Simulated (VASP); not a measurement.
A run of VASP 6.6.1 is set up as follows.

The input INCAR:

```
SYSTEM = YZn
  PREC = Accurate
  ENCUT = 520
  EDIFF = 1E-6
  ISMEAR = 0
  SIGMA = 0.1
  LREAL = .False.
  LASPH = .True.
  NELM = 100
  ALGO = Normal
  ISIF = 2
  LWAVE = .False.
  LCHARG = .False.
  GGA = PE
  IVDW = 12
  NBANDS = 18
```

The input KPOINTS:

```
regular mesh
0
Gamma
  12 12 12
  0 0 0
```

POSCAR

```
YZn
1.0
    3.5271909504      0.0000000000      0.0000000000
    0.0000000000      3.5271909504      0.0000000000
    0.0000000000      0.0000000000      3.5271909504
Y Zn
1 1
Direct
    0.0000000000      0.0000000000      0.0000000000
    0.5000000000      0.5000000000      0.5000000000
```

Potentials or basis: VASP PAW PBE potentials, release 64 (Y_sv, Zn).

Command:

```bash
$ cat potpaw_PBE.64/Y_sv/POTCAR potpaw_PBE.64/Zn/POTCAR > POTCAR
$ mpirun -np 1 vasp_std > vasp.out
```

Question: Estimate the pressure.

Answer: 0.0 GPa.

Question: What does it give for the dispersion energy per atom?

Answer: -0.384 eV.

Cost: the PBE+D3(BJ) single point behind this (2 atoms in its input) took 34 s on one MPI rank of AMD EPYC 9R45 (Zen 5). The host was shared with other jobs, which can slow a run.
